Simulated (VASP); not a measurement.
# GaN (Fm-3m) in VASP: settings compared

Aim: see how the results for GaN move with the level of theory and the settings. Levels: HSE06, r2SCAN. Tasks: single point.

All numbers are computed with VASP 6.6.1; they aren't measurements. Logs are shortened: lines on timing, memory, paths and dates and some standing lists are left out, and cuts for length are marked.

## Step 1: The cell of the first run

It takes space group Fm-3m (No. 225, cubic). The conventional cell has a = 4.270 Å, b = 4.270 Å, c = 4.270 Å, α = 90.00°, β = 90.00°, γ = 90.00°. Ga (site symmetry m-3m) has 6 N at 2.14 Å within 2.8 Å. Within 2.8 Å of N (site symmetry m-3m) lie 6 Ga at 2.14 Å.

## Step 2: Single point, HSE06

Input file POSCAR:

```
GaN
1.0
    0.0000000000      2.1352350000      2.1352350000
    2.1352350000      0.0000000000      2.1352350000
    2.1352350000      2.1352350000      0.0000000000
Ga N
1 1
Direct
    0.0000000000      0.0000000000      0.0000000000
    0.5000000000      0.5000000000      0.5000000000
```

Input file INCAR.step1:

```
SYSTEM = GaN
PREC = Accurate ; ENCUT = 520
EDIFF = 1E-5 ; ISMEAR = -1
SIGMA = 0.05 ; LREAL = .FALSE.
LASPH = .TRUE. ; NELM = 80
ALGO = Normal ; ISIF = 2
LWAVE = .TRUE. ; LCHARG = .FALSE.
GGA = PE ; NBANDS = 16
KPAR = 2
```

Input file INCAR.step2:

```
SYSTEM = GaN
PREC = Accurate ; ENCUT = 520
EDIFF = 1E-6 ; ISMEAR = -1
SIGMA = 0.05 ; LREAL = .FALSE.
LASPH = .TRUE. ; NELM = 80
ALGO = Normal ; ISIF = 2
LWAVE = .FALSE. ; LCHARG = .FALSE.
GGA = PE ; LHFCALC = .TRUE.
HFSCREEN = 0.2079 ; PRECFOCK = Normal
ISTART = 1 ; NBANDS = 16
KPAR = 2
```

Input file KPOINTS:

```
regular mesh
0
G
  8 8 8
  0 0 0
```

Potentials or basis: VASP PAW PBE potentials, release 64 (Ga_d, N).

On the command line:

```bash
cat potpaw_PBE.64/Ga_d/POTCAR potpaw_PBE.64/N/POTCAR > POTCAR
cp INCAR.step1 INCAR
mpirun -np 2 vasp_std > vasp.out
cp INCAR.step2 INCAR
mpirun -np 2 vasp_std > vasp.out
```

OUTCAR:

```text
SYSTEM = GaN
   PREC = Accurate
   ENCUT = 520
   EDIFF = 1E-6
   ISMEAR = -1
   LREAL = .FALSE.
   LASPH = .TRUE.
   NELM = 80
   ISIF = 2
   GGA = PE
   LHFCALC = .TRUE.
   HFSCREEN = 0.2079
   PRECFOCK = Normal
   ISTART = 1

 ion  position               nearest neighbor table
   1  0.000  0.000  0.000-   2 2.14   2 2.14   2 2.14   2 2.14   2 2.14   2 2.14
   2  0.500  0.500  0.500-   1 2.14   1 2.14   1 2.14   1 2.14   1 2.14   1 2.14

  LATTYP: Found a face centered cubic cell.
 ALAT       =     4.2704700000

  Lattice vectors:

 A1 = (   0.0000000000,   2.1352350000,   2.1352350000)
 A2 = (   2.1352350000,   0.0000000000,   2.1352350000)
 A3 = (   2.1352350000,   2.1352350000,   0.0000000000)

Analysis of symmetry for initial positions (statically):
=====================================================================
 Subroutine PRICEL returns:
 Original cell was already a primitive cell.

 Routine SETGRP: Setting up the symmetry group for a
 face centered cubic supercell.

 Subroutine GETGRP returns: Found 48 space group operations
 (whereof 48 operations were pure point group operations)
 out of a pool of 48 trial point group operations.

The static configuration has the point symmetry O_h .

Analysis of symmetry for dynamics (positions and initial velocities):
=====================================================================
 Subroutine PRICEL returns:
 Original cell was already a primitive cell.

 Routine SETGRP: Setting up the symmetry group for a
 face centered cubic supercell.

 Subroutine GETGRP returns: Found 48 space group operations
 (whereof 48 operations were pure point group operations)
 out of a pool of 48 trial point group operations.

The dynamic configuration has the point symmetry O_h .

 Subroutine INISYM returns: Found 48 space group operations
 (whereof 48 operations are pure point group operations),
 and found     1 'primitive' translations

----------------------------------------------------------------------------------------

                                     Primitive cell

  volume of cell :      19.4700

  direct lattice vectors                    reciprocal lattice vectors
     0.000000000  2.135235000  2.135235000    -0.234166263  0.234166263  0.234166263
     2.135235000  0.000000000  2.135235000     0.234166263 -0.234166263  0.234166263
     2.135235000  2.135235000  0.000000000     0.234166263  0.234166263 -0.234166263

  length of vectors
     3.019678296  3.019678296  3.019678296     0.405587864  0.405587864  0.405587864

  position of ions in fractional coordinates (direct lattice)
     0.000000000  0.000000000  0.000000000
     0.500000000  0.500000000  0.500000000

  ion indices of the primitive-cell ions
   primitive index   ion index
                 1           1
                 2           2

----------------------------------------------------------------------------------------

 KPOINTS: regular mesh

Automatic generation of k-mesh.
 Grid dimensions read from file:
 generate k-points for:    8    8    8

 Generating k-lattice:

  Cartesian coordinates                     Fractional coordinates (reciprocal lattice)
    -0.029270783  0.029270783  0.029270783     0.125000000  0.000000000  0.000000000
     0.029270783 -0.029270783  0.029270783     0.000000000  0.125000000  0.000000000
     0.029270783  0.029270783 -0.029270783     0.000000000  0.000000000  0.125000000

  Length of vectors
     0.050698483  0.050698483  0.050698483

  Shift w.r.t. Gamma in fractional coordinates (k-lattice)
     0.000000000  0.000000000  0.000000000

 Subroutine IBZKPT returns following result:
 ===========================================

 Found     29 irreducible k-points:

 Following reciprocal coordinates:
            Coordinates               Weight
  0.000000  0.000000  0.000000      1.000000
  0.125000  0.000000  0.000000      8.000000
  0.250000  0.000000  0.000000      8.000000
  0.375000  0.000000  0.000000      8.000000
  0.500000  0.000000  0.000000      4.000000
  0.125000  0.125000  0.000000      6.000000
[... 16 lines left out ...]
  0.500000  0.250000  0.125000     48.000000
 -0.375000  0.250000  0.125000     24.000000
 [... further k-points ...]
   k-points           NKPTS =     29   k-points in BZ     NKDIM =    512   number of bands    NBANDS=     16
   number of dos      NEDOS =    301   number of ions     NIONS =      2
   total plane-waves  NPLWV =  13824
   dimension x,y,z NGX =    24 NGY =   24 NGZ =   24
   dimension x,y,z NGXF=    48 NGYF=   48 NGZF=   48
   ions per type =               1   1
   NGX,Y,Z   is equivalent  to a cutoff of  13.21, 13.21, 13.21 a.u.
   NGXF,Y,Z  is equivalent  to a cutoff of  26.43, 26.43, 26.43 a.u.
 SYSTEM =  GaN
   PREC   = accura    normal or accurate (medium, high low for compatibility)
   ISTART =      1    job   : 0-new  1-cont  2-samecut
   ICHARG =      0    charge: 1-file 2-atom 10-const
   ISPIN  =      1    spin polarized calculation?
[... 64 lines left out ...]
 cond. band min:       8.3948385004   @ k =   0.5000   0.5000   0.0000
 fundamental gap:      1.6461481071
 Fermi energy:         7.6262684674

 k-point     1 :       0.0000    0.0000    0.0000
  band No.  band energies     occupation
      1     -11.8485      2.00000
      2      -9.5230      2.00000
      3      -9.5230      2.00000
      4      -9.5230      2.00000
      5      -9.4903      2.00000
      6      -9.4903      2.00000
[... 8 lines left out ...]
     15      24.2043      0.00000
     16      24.2043      0.00000

 k-point     2 :       0.1250    0.0000    0.0000
  band No.  band energies     occupation
      1     -11.5365      2.00000
      2      -9.5310      2.00000
      3      -9.5286      2.00000
      4      -9.5286      2.00000
      5      -9.4876      2.00000
      6      -9.4876      2.00000
[... 8 lines left out ...]
     15      24.2426      0.00000
     16      24.2426      0.00000

 k-point     3 :       0.2500    0.0000    0.0000
  band No.  band energies     occupation
      1     -10.6666      2.00000
      2      -9.5959      2.00000
      3      -9.5959      2.00000
      4      -9.5397      2.00000
      5      -9.4266      2.00000
      6      -9.4265      2.00000
[... 8 lines left out ...]
     15      25.9517      0.00000
     16      25.9517      0.00000

 k-point     4 :       0.3750    0.0000    0.0000
  band No.  band energies     occupation
      1      -9.7390      2.00000
      2      -9.6651      2.00000
      3      -9.6651      2.00000
      4      -9.3622      2.00000
      5      -9.3622      2.00000
      6      -9.2929      2.00000
[... 8 lines left out ...]
     15      28.7461      0.00000
     16      28.7462      0.00000

 k-point     5 :       0.5000    0.0000    0.0000
  band No.  band energies     occupation
      1      -9.6937      2.00000
      2      -9.6937      2.00000
      3      -9.6602      2.00000
      4      -9.3353      2.00000
      5      -9.3353      2.00000
      6      -8.6913      2.00000
[... 8 lines left out ...]
     15      31.3786      0.00000
     16      31.3787      0.00000

 k-point     6 :       0.1250    0.1250    0.0000
  band No.  band energies     occupation
      1     -11.4536      2.00000
      2      -9.5451      2.00000
      3      -9.5318      2.00000
      4      -9.4935      2.00000
      5      -9.4935      2.00000
      6      -9.4765      2.00000
[... 8 lines left out ...]
     15      26.9204      0.00000
     16      26.9204      0.00000
[... 267 lines left out ...]
 k-point    21 :       0.5000    0.5000    0.0000
  band No.  band energies     occupation
      1     -10.9386      2.00000
      2      -9.6750      2.00000
      3      -9.3957      2.00000
      4      -9.2789      2.00000
      5      -9.2789      2.00000
      6      -5.9254      2.00000
[... 8 lines left out ...]
     15      35.6032      0.00000
     16      36.1882      0.00000

 k-point    22 :       0.3750    0.2500    0.1250
  band No.  band energies     occupation
      1     -10.5240      2.00000
      2      -9.5749      2.00000
      3      -9.5446      2.00000
      4      -9.4598      2.00000
      5      -9.4130      2.00000
      6      -8.9374      2.00000
[... 8 lines left out ...]
     15      29.4372      0.00000
     16      29.7918      0.00000

 k-point    23 :       0.5000    0.2500    0.1250
  band No.  band energies     occupation
      1     -10.3533      2.00000
      2      -9.6022      2.00000
      3      -9.5611      2.00000
      4      -9.4603      2.00000
      5      -9.3523      2.00000
      6      -7.9694      2.00000
[... 8 lines left out ...]
     15      29.3946      0.00000
     16      30.9106      0.00000

 k-point    24 :      -0.3750    0.2500    0.1250
  band No.  band energies     occupation
      1     -10.3155      2.00000
      2      -9.6293      2.00000
      3      -9.5543      2.00000
      4      -9.4622      2.00000
      5      -9.3268      2.00000
      6      -7.3456      2.00000
[... 8 lines left out ...]
     15      27.0969      0.00000
     16      31.8187      0.00000

 [... further k-points ...]

------------------------ aborting loop because EDIFF is reached ----------------------------------------

  FORCE on cell =-STRESS in cart. coord.  units (eV):
  Direction    XX          YY          ZZ          XY          YZ          ZX
  --------------------------------------------------------------------------------------
  -------------------------------------------------------------------------------------
  Total       -1.0803738     -1.0803738     -1.0803738      0.0000000      0.0000000      0.0000000
  in kB      -88.9032425    -88.9032425    -88.9032425      0.0000000      0.0000000      0.0000000
  external PRESSURE =     -88.9032425 kB  Pullay stress =       0.0000000 kB

 VOLUME and BASIS-vectors are now :
 -----------------------------------------------------------------------------
  energy-cutoff  :      520.00
  volume of cell :       19.47
      direct lattice vectors                 reciprocal lattice vectors
     0.000000000  2.135235000  2.135235000    -0.234166263  0.234166263  0.234166263
     2.135235000  0.000000000  2.135235000     0.234166263 -0.234166263  0.234166263
     2.135235000  2.135235000  0.000000000     0.234166263  0.234166263 -0.234166263

 POSITION                                       TOTAL-FORCE (eV/Angst)
 -----------------------------------------------------------------------------------
      0.00000      0.00000      0.00000         0.000000      0.000000      0.000000
      2.13524      2.13524      2.13524        -0.000000     -0.000000     -0.000000
 -----------------------------------------------------------------------------------
    total drift:                               -0.000000     -0.000000     -0.000000

  FREE ENERGIE OF THE ION-ELECTRON SYSTEM (eV)
  ---------------------------------------------------
  free  energy   TOTEN  =       -13.7671701256 eV

  energy  without entropy=      -13.7671701212  energy(sigma->0) =      -13.76717012
```

It took 53 min on 2 MPI ranks of Intel Xeon Platinum 8259CL at 2.50GHz (Skylake/Cascade Lake), shared host; peak memory 0.25 GiB.

What came out:

```yaml
Free_energy: -13.7672 eV
Pressure: -8.9 GPa
Band_gap_on_the_k_mesh: 1.65 eV (least direct gap 3.62 eV)
```

Levels at points of the mesh, in eV from the valence-band top:
```csv
k point,band 7,band 8,band 9,band 10,band 11,band 12
"(0.00, 0.00, 0.00)",-0.46,-0.46,-0.46,3.16,15.96,15.96
"(0.50, 0.00, 0.00)",-8.73,-0.19,-0.19,5.81,10.43,10.43
"(0.50, 0.50, 0.00)",-7.44,-3.13,-3.13,1.65,8.91,13.66
```

Caveat: the cell stands under tension; the PAW data sets were made with another functional, which shifts forces and pressure a little.

## Step 3: Single point, HSE06

This run uses another cell than the first one, of 9.54 Å³/atom.

Input file POSCAR:

```
GaN
1.0
    0.0000000000      2.1209041320      2.1209041320
    2.1209041320      0.0000000000      2.1209041320
    2.1209041320      2.1209041320      0.0000000000
Ga N
1 1
Direct
    0.0000000000      0.0000000000      0.0000000000
    0.5000000000      0.5000000000      0.5000000000
```

Input file INCAR.step1:

```
SYSTEM = GaN
PREC = Accurate
ENCUT = 520
EDIFF = 1E-5
ISMEAR = -1
SIGMA = 0.05
LREAL = .False.
LASPH = .True.
NELM = 100
ALGO = Normal
ISIF = 2
LWAVE = .True.
LCHARG = .False.
GGA = PE
NBANDS = 16
```

Input file INCAR.step2:

```
SYSTEM = GaN
PREC = Accurate
ENCUT = 520
EDIFF = 1E-6
ISMEAR = -1
SIGMA = 0.05
LREAL = .False.
LASPH = .True.
NELM = 100
ALGO = Normal
ISIF = 2
LWAVE = .False.
LCHARG = .False.
GGA = PE
LHFCALC = .True.
HFSCREEN = 0.2079
PRECFOCK = Normal
ISTART = 1
NBANDS = 16
```

Input file KPOINTS:

```
regular mesh
0
Gamma
  6 6 6
  0 0 0
```

Potentials or basis: VASP PAW PBE potentials, release 64 (Ga_d, N).

On the command line:

```bash
cat potpaw_PBE.64/Ga_d/POTCAR potpaw_PBE.64/N/POTCAR > POTCAR
cp INCAR.step1 INCAR
mpirun -np 1 vasp_std > vasp.out
cp INCAR.step2 INCAR
mpirun -np 1 vasp_std > vasp.out
```

It took 27 min on 1 thread of AMD EPYC 7R13 (Zen 3), shared host; peak memory 0.22 GiB.

The run converged. Its results:

```yaml
Free_energy: -13.7747 eV
Pressure: -4.6 GPa
Band_gap_on_the_k_mesh: 1.76 eV (least direct gap 3.91 eV)
```

Levels at points of the mesh, in eV from the valence-band top:
| k point | band 6 | band 7 | band 8 | band 9 | band 10 | band 11 | band 12 | band 13 |
| --- | --- | --- | --- | --- | --- | --- | --- | --- |
| (0.00, 0.00, 0.00) | -16.26 | -0.52 | -0.52 | -0.52 | 3.39 | 16.05 | 16.05 | 16.05 |
| (0.50, 0.00, 0.00) | -15.59 | -8.88 | -0.22 | -0.22 | 5.87 | 10.52 | 10.52 | 11.35 |
| (0.50, 0.50, 0.00) | -12.67 | -7.64 | -3.25 | -3.25 | 1.76 | 8.91 | 13.85 | 16.50 |

Caveat: the k points lie up to 0.43 Å⁻¹ apart; the PAW data sets were made with another functional, which shifts forces and pressure a little.

## Step 4: Single point, HSE06

Input file POSCAR:

```
GaN
1.0
    0.0000000000      2.1352350000      2.1352350000
    2.1352350000      0.0000000000      2.1352350000
    2.1352350000      2.1352350000      0.0000000000
Ga N
1 1
Direct
    0.0000000000      0.0000000000      0.0000000000
    0.5000000000      0.5000000000      0.5000000000
```

Input file INCAR.step1:

```
ALGO = Normal
EDIFF = 1E-5
ENCUT = 520
GGA = PE
ISIF = 2
ISMEAR = -1
LASPH = True
LCHARG = False
LREAL = False
LWAVE = True
NBANDS = 16
NELM = 60
PREC = Accurate
SIGMA = 0.05
```

Input file INCAR.step2:

```
ALGO = Normal
EDIFF = 1E-6
ENCUT = 520
GGA = PE
HFSCREEN = 0.2079
ISIF = 2
ISMEAR = -1
ISTART = 1
LASPH = True
LCHARG = False
LHFCALC = True
LREAL = False
LWAVE = False
NBANDS = 16
NELM = 60
PREC = Accurate
PRECFOCK = Normal
SIGMA = 0.05
```

Input file KPOINTS:

```
k-points
0
Gamma
  6 6 6
```

On the command line:

```bash
cat potpaw_PBE.64/Ga_d/POTCAR potpaw_PBE.64/N/POTCAR > POTCAR
cp INCAR.step1 INCAR
mpirun -np 1 vasp_std > vasp.out
cp INCAR.step2 INCAR
mpirun -np 1 vasp_std > vasp.out
```

It took 28 min on 1 thread of AMD EPYC 7R13 (Zen 3), shared host; peak memory 0.22 GiB.

The run converged. Its results:

```yaml
Free_energy: -13.7582 eV
Pressure: -9.0 GPa
Band_gap_on_the_k_mesh: 1.61 eV (least direct gap 3.63 eV)
```

Levels at points of the mesh, in eV from the valence-band top:
```tsv
k point	band 7	band 8	band 9	band 10	band 11	band 12
(0.00, 0.00, 0.00)	-0.50	-0.50	-0.50	3.13	15.91	15.91
(0.50, 0.00, 0.00)	-8.77	-0.23	-0.23	5.77	10.38	10.38
(0.50, 0.50, 0.00)	-7.48	-3.17	-3.17	1.61	8.87	13.63
```

Caveat: the k points lie up to 0.42 Å⁻¹ apart; the PAW data sets were made with another functional, which shifts forces and pressure a little.

## Step 5: Single point, r2SCAN

POSCAR is that of step 4.

Input file INCAR.step1:

```
SYSTEM = GaN
ALGO = Normal ; EDIFF = 1E-5
ENCUT = 1460 ; GGA = PE
GGA_COMPAT = .False. ; ISMEAR = -1
LASPH = .True. ; LCHARG = .False.
LREAL = .False. ; LWAVE = .True.
NBANDS = 16 ; NELM = 120
PREC = Accurate ; SIGMA = 0.05
```

Input file INCAR.step2:

```
SYSTEM = GaN
ALGO = Normal ; EDIFF = 1E-6
ENCUT = 1460 ; GGA_COMPAT = .False.
ISIF = 2 ; ISMEAR = -1
ISTART = 1 ; LASPH = .True.
LCHARG = .True. ; LELF = .True.
LMIXTAU = .True. ; LREAL = .False.
LVHAR = .True. ; LWAVE = .False.
METAGGA = R2SCAN ; NBANDS = 16
NELM = 120 ; PREC = Accurate
SIGMA = 0.05
```

Input file KPOINTS:

```
k-points
0
Gamma
  11 11 11
  0 0 0
```

Potentials or basis: VASP PAW PBE potentials, release 64 (Ga_d, N_h).

On the command line:

```bash
cat potpaw_PBE.64/Ga_d/POTCAR potpaw_PBE.64/N_h/POTCAR > POTCAR
cp INCAR.step1 INCAR
mpirun -np 1 vasp_std > vasp.out
cp INCAR.step2 INCAR
mpirun -np 1 vasp_std > vasp.out
```

Run time: 3 min. Hardware: 1 thread of Intel Xeon Platinum 8488C (Sapphire Rapids), shared host; peak memory 0.32 GiB.

The run converged. Its results:

| Quantity | Value |
| --- | --- |
| Free energy | -20.9648 eV |
| Pressure | -7.6 GPa |
| Band gap on the k mesh | 1.04 eV (least direct gap 2.91 eV) |

Levels at points of the mesh, in eV from the valence-band top:
```
           k point  band 5  band 6  band 7  band 8  band 9  band 10  band 11  band 12  band 13  band 14
(0.00, 0.00, 0.00)  -14.36  -14.36   -0.50   -0.50   -0.50     2.41    15.26    15.26    15.26    16.44
```

Caveat: the cell stands under tension; the PAW data sets were made with another functional, which shifts forces and pressure a little; an odd mesh through Γ misses points on the zone boundary, where band edges can lie.

## Step 6: Summary

```tsv
level	potentials or basis	cell	k mesh	cutoff (eV)	grid for exact exchange (PRECFOCK)	share of exact exchange	screening parameter	gap on the mesh (eV)	pressure (GPa)
HSE06	VASP PAW PBE potentials, release 64 (Ga_d, N)	a = 3.020 Å, angles 60.0°, 2 atoms	8 × 8 × 8	520	Normal	0.25	0.2079 1/Å	1.65	-8.9
HSE06	VASP PAW PBE potentials, release 64 (Ga_d, N)	a = 2.999 Å, angles 60.0°, 2 atoms	6 × 6 × 6	520	Normal	0.25	0.2079 1/Å	1.76	-4.6
HSE06	VASP PAW PBE potentials, release 64 (Ga_d, N)	a = 3.020 Å, angles 60.0°, 2 atoms	6 × 6 × 6	520	Normal	0.25	0.2079 1/Å	1.61	-9.0
r2SCAN	VASP PAW PBE potentials, release 64 (Ga_d, N_h)	a = 3.020 Å, angles 60.0°, 2 atoms	11 × 11 × 11	1460	-	-	-	1.04	-7.6
```

Alike in all rows: task single point; no spin polarisation; smearing fermi-dirac 0.05 eV.

Caveats: some runs use coarse meshes; the PAW data sets were made with another functional, which shifts forces and pressure a little; the cell stands under tension (at least some runs); an odd mesh through Γ misses points on the zone boundary, where band edges can lie (at least some runs).

Absolute energies hang on the potentials; compare differences alone.
